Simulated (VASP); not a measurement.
Zn, 1 atom in the cell. The structure is cubic, space group Im-3m (No. 229). The conventional cell has a = 3.062 Å, b = 3.062 Å, c = 3.062 Å, α = 90.00°, β = 90.00°, γ = 90.00°. Zn (site symmetry m-3m) has 14 Zn at 2.65 to 3.06 Å within 3.5 Å. This isn't the form of Zn at room conditions, which is hcp.

| Property | Result |
| --- | --- |
| Program | VASP 6.6.1 |
| Task | single point |
| Functional | PBEsol |
| Potentials or basis | VASP PAW PBE potentials, release 64 (Zn) |
| Cutoff | 500 eV |
| k mesh | 10 × 10 × 10 |
| Occupations | gaussian, width 0.1 eV |
| Spin | no spin polarisation |
| Dipole correction | no |
| Further INCAR settings | ALGO = Normal; EDIFF = 1e-06; NBANDS = 12 |

Potentials or basis: VASP PAW PBE potentials, release 64 (Zn).

Command:

```sh
$ cat potpaw_PBE.64/Zn/POTCAR > POTCAR
$ mpirun -np 1 vasp_std > vasp.out
```

Hardware: 1 thread of Intel Xeon 8481C, with other jobs on the host.

Question: How long does it take, and how much memory?

Answer: Wall time 9.4 s on 1 thread of Intel Xeon 8481C, on a shared host, peak memory 0.12 GiB. Counts: scf iterations 11, k points 47.
